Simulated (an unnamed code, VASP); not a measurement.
# Ta5W3 in VASP and in the unnamed code

```
CELL_PARAMETERS angstrom
6.53203 0.00046 0.00012
0.00032 6.51555 -0.00031
0.00012 -0.00047 6.53210
ATOMIC_POSITIONS crystal
Ta 0.99627 0.99968 0.00373
Ta 0.50378 0.99968 0.00373
Ta 0.99627 0.49968 0.00373
Ta 0.99627 0.99968 0.49622
Ta 0.50378 0.49968 0.00373
Ta 0.50378 0.99969 0.49622
Ta 0.99627 0.49968 0.49622
Ta 0.25003 0.24968 0.74998
Ta 0.50378 0.49969 0.49622
Ta 0.25003 0.74968 0.74998
W 0.25003 0.24968 0.24998
W 0.75003 0.24968 0.24998
W 0.25003 0.74968 0.24998
W 0.75003 0.74968 0.24998
W 0.75003 0.24968 0.74997
W 0.75002 0.74968 0.74998
```

Alike in both runs: task single point; functional PBE; k mesh 5 × 5 × 5; occupations gaussian, width 0.1 eV; no spin polarisation.

|  | VASP | unnamed code |
| --- | --- | --- |
| version | VASP 6.6.1 | unnamed code |
| potentials or method | VASP PAW PBE potentials, release 64 (Ta_pv, W_sv) | scalar-relativistic, plane waves, PAW |
| plane-wave cutoff (eV) | 520 | 420 |
| valence electrons in the cell | 194 | 214 |

The unnamed code gave:

```
gap on the k mesh at the Fermi level (eV) : none
pressure (GPa)                            : -0.8
rms of the force components (eV/Å)        : 0.017
```

Q: Estimate VASP's values.

A: gap on the k mesh at the Fermi level (eV): none; pressure (GPa): -0.6; rms of the force components (eV/Å): 0.021.

Atom by atom the forces differ by 0.004 eV/Å (rms over components). A gap of «none» marks a metal or a gap that the smearing closes. The functional is the same, so the differences come from potentials, cutoffs and numerics. VASP's potentials hold 194 valence electrons a cell and the unnamed code's 214, so a difference there can come from the potentials and not from the codes. The unnamed code's warnings: near symmetry operations not taken, structure snapped to symmetry.

Spin-orbit coupling is off throughout.

How long it took:

- unnamed code: 45 s of wall time on 4 threads of an Intel Xeon Platinum 8259CL (Skylake/Cascade Lake), started by `dft run input.yaml --threads 4 --pin off --max-ram 9216MiB --backend cpu --events-out ev --progress --plain --runs-dir out`.

Each run was timed once on a host shared with other jobs, which can slow it. A run may also have computed things that aren't shown. The unnamed code was a development build. These times show the scale of the cost.
